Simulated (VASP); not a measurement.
# BeAu3: single point with r2SCAN

BeAu3:

```
CELL_PARAMETERS angstrom
4.01171 0.00000 0.00000
0.00000 4.01171 0.00000
0.00000 0.00000 4.01171
ATOMIC_POSITIONS crystal
Be 0.00828 0.00822 0.01599
Au 0.01079 0.49222 0.49868
Au 0.48644 0.00002 0.47329
Au 0.48171 0.47848 0.01907
```

- Program: VASP 6.6.1
- Task: single point
- Functional: r2SCAN
- Potentials or basis: VASP PAW PBE potentials, release 64 (Be, Au)
- Cutoff: 520 eV
- k mesh: 4 × 4 × 4
- Occupations: methfessel-paxton, width 0.1 eV
- Spin: no spin polarisation

```yaml
Pressure: -1.3 GPa
Largest_force: 1.844 eV/Å
Band_gap_on_the_k_mesh: zero (an odd number of electrons rules out a gap without spin polarisation)
```

Forces in eV/Å, atoms in the order of the input:
```
Be  -0.006  0.016  0.010
Au  -1.264  0.317  0.746
Au   0.612 -0.820  0.896
Au   0.659  0.487 -1.652
```

Stress tensor (GPa, compression positive):
```
-2.35 -0.34 -0.97
-0.34 -0.41 -1.42
-0.97 -1.42 -1.13
```

Levels at points of the mesh, in eV from the Fermi level:
```
           k point  band 13  band 14  band 15  band 16  band 17  band 18  band 19  band 20  band 21  band 22
(0.00, 0.00, 0.00)    -2.38    -1.99    -1.96    -1.91    -0.02     0.01     0.06     5.19     5.34     5.38
(0.50, 0.00, 0.00)    -3.87    -3.80    -3.67    -3.02    -1.94     3.68     3.99     4.33     5.44     5.53
(0.00, 0.50, 0.00)    -3.84    -3.62    -3.57    -3.02    -1.92     3.86     4.10     4.17     5.23     5.44
(0.00, 0.00, 0.50)    -3.90    -3.72    -3.55    -3.03    -1.94     3.84     3.99     4.13     5.37     5.51
(0.50, 0.50, 0.00)    -4.16    -3.55    -3.48    -3.25    -1.67    -0.59    -0.56     5.75     7.12     7.25
(0.00, 0.50, 0.50)    -4.17    -3.51    -3.47    -3.38    -1.67    -0.58    -0.53     5.81     7.23     7.26
(0.50, 0.00, 0.50)    -4.21    -3.53    -3.45    -3.28    -1.71    -0.55    -0.52     5.87     7.24     7.29
(0.50, 0.50, 0.50)    -2.47    -2.44    -2.24    -2.03    -1.95    -1.83    -0.99     2.31     2.37     2.41
```

It took 85 s on 1 thread of Intel(R) Xeon(R) 6975P-C (Granite Rapids), with other jobs on the host, peak memory 0.2 GiB.

Caveat: the k points lie up to 0.39 Å⁻¹ apart, too coarse for converged energies and pressures of a metal; the PAW data sets were made with another functional, which shifts forces and pressure a little; spin-orbit coupling is left out, which moves the levels of the heavy elements.
